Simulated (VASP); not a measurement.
**AcSb: single point with PBE**

Crystal: AcSb.

```xyz
4
Lattice="2.2859 -6.6088 0.0000 2.2859 6.6088 0.0000 0.0000 0.0000 5.1936" Properties=species:S:1:pos:R:3 pbc="T T T"
Ac    2.2859   -4.9557    1.2984
Ac    2.2859    4.9557    3.8952
Sb    2.2859   -1.5432    1.2984
Sb    2.2859    1.5432    3.8952
```

```yaml
Program: VASP 6.6.1
Task: single point
Functional: PBE
Potentials_or_basis: VASP PAW PBE potentials, release 64 (Ac, Sb)
Cutoff: 500 eV
k_mesh: 8 × 8 × 8
Occupations: gaussian, width 0.05 eV
Spin: no spin polarisation
```

```
Pressure               : -2.6 GPa
Largest force          : 0.003 eV/Å
Band gap on the k mesh : zero (bands 16 and 17 overlap by 0.06 eV)
```

Forces in eV/Å, atoms in the order of the input:
```
Ac   0.000  0.003  0.000
Ac   0.000 -0.003  0.000
Sb   0.000 -0.001  0.000
Sb   0.000  0.001  0.000
```

Levels at points of the mesh, in eV from the Fermi level:
```csv
k point,band 14,band 15,band 16,band 17,band 18,band 19
"(0.00, 0.00, 0.00)",-0.59,-0.32,-0.05,0.33,0.40,0.58
"(0.50, 0.00, 0.00)",-2.35,-1.63,-0.22,1.35,1.44,2.38
"(0.50, 0.50, 0.00)",-0.52,-0.41,-0.28,0.08,0.91,1.49
"(0.00, 0.00, 0.50)",-1.47,-1.39,-1.39,1.58,1.58,2.20
"(0.50, 0.00, 0.50)",-1.59,-0.92,-0.92,1.08,1.08,2.07
"(0.50, 0.50, 0.50)",-1.26,-1.21,-1.21,1.88,1.88,2.35
```

Wall time 20 min on 1 thread of Intel Xeon 8259CL, with other jobs on the host, peak memory 0.62 GiB.

Caveat: spin-orbit coupling is left out, which moves the levels of the heavy elements.
